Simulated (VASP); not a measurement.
Here is a VASP 6.6.1 calculation.

File INCAR:

```
SYSTEM = Al2Cl
PREC = Accurate
ENCUT = 500
EDIFF = 1E-7
ISMEAR = 0
SIGMA = 0.1
LREAL = .FALSE.
LASPH = .TRUE.
NELM = 120
ALGO = Normal
ISIF = 3
LWAVE = .FALSE.
LCHARG = .FALSE.
GGA = PE
IBRION = 2
NSW = 90
EDIFFG = -0.04
GGA_COMPAT = .FALSE.
NELMIN = 4
```

The input KPOINTS:

```
regular mesh
0
G
  6 6 6
  0 0 0
```

File POSCAR:

```
Al2Cl
1.0
    0.0000000000      2.9626210600      2.9626210600
    2.9626210600      0.0000000000      2.9626210600
    2.9626210600      2.9626210600      0.0000000000
Al Cl
2 1
Direct
    0.2500000000      0.2500000000      0.2500000000
    0.7500000000      0.7500000000      0.7500000000
    0.0000000000      0.0000000000      0.0000000000
```

Potentials or basis: VASP PAW PBE potentials, release 64 (Al, Cl).

Command:

```console
$ cat potpaw_PBE.64/Al/POTCAR potpaw_PBE.64/Cl/POTCAR > POTCAR
$ mpirun -np 1 vasp_std > vasp.out
```

(1) What does it give for the relaxed volume?

(2) Predict the relaxed cell.

(3) Predict the band gap on the k mesh.

(4) Predict the space group after relaxing (to 0.1 Å).

## Answers

(1) 28.16 Å³/atom.

(2) a = 4.925 Å, b = 4.925 Å, c = 4.925 Å, α = 60.00°, β = 60.00°, γ = 60.00°.

(3) zero (an odd number of electrons rules out a gap without spin polarisation).

(4) Fm-3m (No. 225).

Caveat: the volume moved by over 15 % at a fixed basis, so the end points are rough; an odd number of electrons without spin polarisation forces a metal; a magnetic or distorted state may lie lower.

Timing: the PBE cell relaxation behind this (3 atoms in its input) took 50 s of wall time on one MPI rank of AMD EPYC 7R43 (Zen 3). The host was shared with other jobs.
